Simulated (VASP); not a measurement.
A run of VASP 6.6.1 is set up as follows.

INCAR

```
PREC     = Accurate       # precision mode
ENCUT    = 600            # plane-wave cutoff, eV
EDIFF    = 1E-6           # SCF threshold, eV
ISMEAR   = 0              # smearing method
SIGMA    = 0.1            # smearing width, eV
LREAL    = F              # projectors in reciprocal space
LASPH    = T              # aspherical terms in the spheres
NELM     = 80             # most SCF steps
ALGO     = Normal         # electronic algorithm
ISIF     = 4              # what is computed and relaxed
LWAVE    = F              # write WAVECAR
LCHARG   = F              # write CHGCAR
GGA      = PE             # functional
IBRION   = 2              # ionic algorithm
NSW      = 50             # ionic steps
EDIFFG   = -0.01          # ionic threshold
```

KPOINTS

```
regular mesh
0
Gamma
  12 12 6
```

File POSCAR:

```
NdZrS2
1.0
    3.5465386729      0.0000000000      0.0000000000
   -1.7732693364      3.0713925862      0.0000000000
    0.0000000000      0.0000000000      7.1828355627
Nd Zr S
1 1 2
Direct
    0.6666666667      0.3333333333      0.5000000000
    0.6666666667      0.3333333333      0.0000000000
    0.3333333333      0.6666666667      0.2237334811
    0.3333333333      0.6666666667      0.7762665189
```

Potentials or basis: VASP PAW PBE potentials, release 64 (Nd, Zr_sv, S).

Command:

```bash
$ cat potpaw_PBE.64/Nd/POTCAR potpaw_PBE.64/Zr_sv/POTCAR potpaw_PBE.64/S/POTCAR > POTCAR
$ mpirun -np 1 vasp_std > vasp.out
```

Task: Estimate the band gap on the k mesh.

Result: Zero (bands 19 and 20 overlap by 0.13 eV).

The path:
```
step  energy change (eV)  largest force (eV/Å)  pressure (GPa)  volume (Å³)
   1              0.0000                0.3127            3.10        78.24
   2             -0.0159                0.0769            2.49        78.24
   3             -0.0170                0.0094            2.69        78.24
```

Caveat: spin-orbit coupling is left out, which moves the levels of the heavy elements; the run has no spin polarisation; semilocal functionals describe open f shells poorly, which spoils levels, moments and volumes. With open d or f shells a metallic result of PBE can be an artefact of self-interaction; +U or a hybrid may open a gap.

Cost: the PBE cell relaxation behind this (4 atoms in its input) needed 15 min of wall time on one MPI rank of virtual AMD Turin. The host was shared with other jobs.
